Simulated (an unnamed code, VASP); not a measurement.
## MnO: VASP beside the unnamed code

```xyz
4
Lattice="0.0000 2.2220 2.2220 4.4440 2.2220 2.2220 4.4440 4.4440 0.0000" Properties=species:S:1:pos:R:3 pbc="T T T"
Mn    0.0000    0.0000    0.0000
Mn    2.2220    2.2220    0.0000
O     2.2220    2.2220    2.2220
O     4.4440    4.4440    2.2220
```

Alike in both runs: task single point; functional PBE; k mesh 7 × 7 × 7; occupations gaussian, width 0.05 eV; collinear spin; Hubbard terms Mn d U = 6.0 eV, J = 0.5 eV.

|  | VASP | unnamed code |
| --- | --- | --- |
| version | VASP 6.6.1 | unnamed code |
| potentials or method | VASP PAW PBE potentials, release 64 (Mn_sv, O) | scalar-relativistic, plane waves, PAW |
| plane-wave cutoff (eV) | 700 | 420 |
| valence electrons in the cell | 42 | 42 |

|  | VASP | unnamed code | unnamed code less VASP |
| --- | --- | --- | --- |
| gap on the k mesh at the Fermi level (eV) | 0.61 | 0.46 | -0.145 |
| least direct gap on the mesh (eV) | 2.75 | 2.56 | -0.191 |
| pressure (GPa) | 7.2 | 11.4 | +4.16 |
| net moment per atom (μB) | 2.50 | 2.50 | 0.000 |
| size of the moment on the site where the two differ most (μB) | 4.57 | 4.30 | -0.271 |

Site moments also hang on the region over which each program counts them. The programs project onto different local orbitals, so the same U acts differently, and such runs can settle in different states.

Time and hardware:

|  | VASP | unnamed code |
| --- | --- | --- |
| wall time | not given | 3.7 s |
| run on | 1 core | 2 threads |
| processor | Intel Xeon Platinum 8259CL (Skylake/Cascade Lake) | AMD EPYC 7R43 (Zen 3) |
| launch command | `mpirun -np 1 vasp_std > vasp.out` | `dft run input.yaml --threads 2 --pin off --max-ram 3072MiB --backend cpu --events-out ev --progress --plain --runs-dir out` |

Each time is that of a single run on a host shared with other jobs, which can slow it. A time includes anything else that the run computed. The unnamed code was a development build.
